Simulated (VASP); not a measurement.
CaO: single point with HSE06

Crystal: CaO.

```
CELL_PARAMETERS angstrom
0.00000 2.58405 2.60673
2.58405 0.00000 2.60673
2.58405 2.58405 0.00000
ATOMIC_POSITIONS crystal
Ca 0.00000 0.00000 0.00000
O 0.25000 0.25000 0.25000
```

This cell differs from its parent crystal: biaxial xy strain -0.9%.

| Item | Value |
| --- | --- |
| Program | VASP 6.6.1 |
| Task | single point |
| Functional | HSE06 |
| Potentials or basis | VASP PAW PBE potentials, release 64 (Ca_sv, O) |
| Cutoff | 520 eV |
| k mesh | 6 × 6 × 6 |
| Occupations | gaussian, width 0.01 eV |
| Spin | no spin polarisation |

```
Pressure               : 2.2 GPa
Band gap on the k mesh : 4.77 eV (least direct gap 5.43 eV)
```

Stress tensor (GPa, compression positive):
```
2.19 0.00 0.00
0.00 2.19 0.00
0.00 0.00 2.06
```

Levels at points of the mesh, in eV from the valence-band top:
| k point | band 5 | band 6 | band 7 | band 8 | band 9 | band 10 | band 11 | band 12 |
| --- | --- | --- | --- | --- | --- | --- | --- | --- |
| (0.00, 0.00, 0.00) | -16.27 | -0.67 | -0.66 | -0.66 | 4.77 | 10.14 | 10.22 | 11.86 |
| (0.50, 0.00, 0.00) | -15.43 | -1.07 | -0.40 | -0.38 | 7.91 | 9.89 | 9.99 | 10.01 |
| (0.50, 0.50, 0.00) | -15.17 | -1.54 | 0.00 | 0.00 | 6.53 | 8.48 | 11.42 | 11.67 |
| (0.50, 0.00, 0.50) | -15.18 | -1.54 | -0.02 | -0.01 | 6.56 | 8.49 | 11.42 | 11.66 |

It took 110 min on 1 thread of AMD EPYC 7R43 64-Core Processor (Zen 3), with other jobs on the host, peak memory 0.25 GiB.

Caveat: the cell differs from its parent crystal (biaxial xy strain -0.9%); the structure was generated, so it needn't be the stable form of CaO; the PAW data sets were made with another functional, which shifts forces and pressure a little. A k mesh can miss the band edges.
